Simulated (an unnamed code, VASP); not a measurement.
Two plane-wave programs on Si3Cl

```xyz
4
Lattice="0.0000 3.4288 3.4288 3.4288 0.0000 3.4288 3.4288 3.4288 0.0000" Properties=species:S:1:pos:R:3 pbc="T T T"
Si    3.4288    3.4288    3.4288
Si    1.7144    1.7144    1.7144
Si    5.1431    5.1431    5.1431
Cl    0.0000    0.0000    0.0000
```

Alike in both runs: task single point; functional PBE; k mesh 4 × 4 × 4; occupations gaussian, width 0.1 eV; no spin polarisation.

```csv
,VASP,unnamed code
version,VASP 6.6.1,unnamed code
potentials or method,"VASP PAW PBE potentials, release 64 (Si, Cl)","scalar-relativistic, plane waves, PAW"
plane-wave cutoff (eV),500,420
valence electrons in the cell,19,19
```

|  | VASP | unnamed code | unnamed code less VASP |
| --- | --- | --- | --- |
| gap on the k mesh at the Fermi level (eV) | none | none | - |
| pressure (GPa) | -9.4 | -9.4 | +0.03 |

A gap of «none» marks a metal or a gap that the smearing closes.

The k mesh is coarse, so the values compare programs but aren't converged.

Cost of the runs:

- unnamed code: 0.58 s of wall time on 1 thread of an Intel Xeon 6975P-C (Granite Rapids), started by `dft run input.yaml --threads 1 --pin off --max-ram 2560MiB --backend cpu --events-out ev --progress --plain --runs-dir out`.

Each run was timed once on a shared host, so it is rough. A run may also have computed things that aren't shown. The unnamed code was a development build. These times show the scale of the cost.
